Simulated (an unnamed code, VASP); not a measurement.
# One calculation of B, two programs

The input INCAR:

```
PREC = Accurate
ENCUT = 520
EDIFF = 1E-6
ISMEAR = -1
SIGMA = 0.1
LREAL = False
LASPH = True
NELM = 100
ALGO = Normal
ISIF = 2
LWAVE = False
LCHARG = False
NBANDS = 10
```

File KPOINTS:

```
regular mesh
0
Gamma
  24 24 5
```

The input POSCAR:

```
B
1.0
    1.6497429064      0.0000000000      0.0000000000
   -0.8248714532      1.4287192667      0.0000000000
    0.0000000000      0.0000000000      6.7440766275
B
2
Direct
    0.3333333333      0.6666666667      0.2500000000
    0.6666666667      0.3333333333      0.7500000000
```

Input for the unnamed code:

```yaml
crystal:
  lattice:
    - [1.6497429064, 0.0, 0.0]
    - [-0.8248714532, 1.4287192667, 0.0]
    - [0.0, 0.0, 6.7440766275]
  atoms:
    - { symbol: B, position: [0.3333333333, 0.6666666667, 0.25] }
    - { symbol: B, position: [0.6666666667, 0.3333333333, 0.75] }
hamiltonian:
  xc: lda
  pseudopotentials:
    kind: paw
    paw:
      B: "pseudopotentials/B.paw"
basis:
  ecutwfc: 420
  fft_grid_basis: typed
kpoints:
  mp_grid: { grid: [24, 24, 5], shift: [0, 0, 0] }
magnetization:
  spin_polarized: false
scf:
  occupations: { method: fermi_dirac, width: 0.1 }
  lower_state_search: "off"
output:
  stress: true
  write_density: true
  write_potential: true
  elf: true
  volumetric_format: npy
```

Alike in both runs: task single point; functional LDA; k mesh 24 × 24 × 5; occupations fermi-dirac, width 0.1 eV; no spin polarisation.

|  | VASP | unnamed code |
| --- | --- | --- |
| version | VASP 6.6.1 | unnamed code |
| potentials or method | VASP PAW LDA potentials, release 64 (B), cutoff 520 eV | plane waves (420 eV) with PAW, scalar-relativistic |
| valence electrons in the cell | 6 | 6 |

|  | VASP | unnamed code | unnamed code less VASP |
| --- | --- | --- | --- |
| pressure (GPa) | 18.9 | 18.8 | -0.12 |
| traceless stress, the component that is largest in VASP (GPa) | -18.76 | -18.50 | +0.265 |

LDA's correlation is that of Perdew and Zunger in VASP and of Perdew and Wang (1992) in the unnamed code.

Time and hardware:

|  | unnamed code | VASP |
| --- | --- | --- |
| wall time | 1.2 s | not given |
| run on | 2 threads | 1 core |
| processor | Arm Neoverse V1 | Intel Xeon 6975P-C (Granite Rapids) |
| launch command | not recorded | `mpirun -np 1 vasp_std > vasp.out` |

Each time is that of a single run on a host shared with other jobs, which can slow it. A run may also have computed things that aren't shown. The unnamed code was a development build. These times show the scale of the cost.
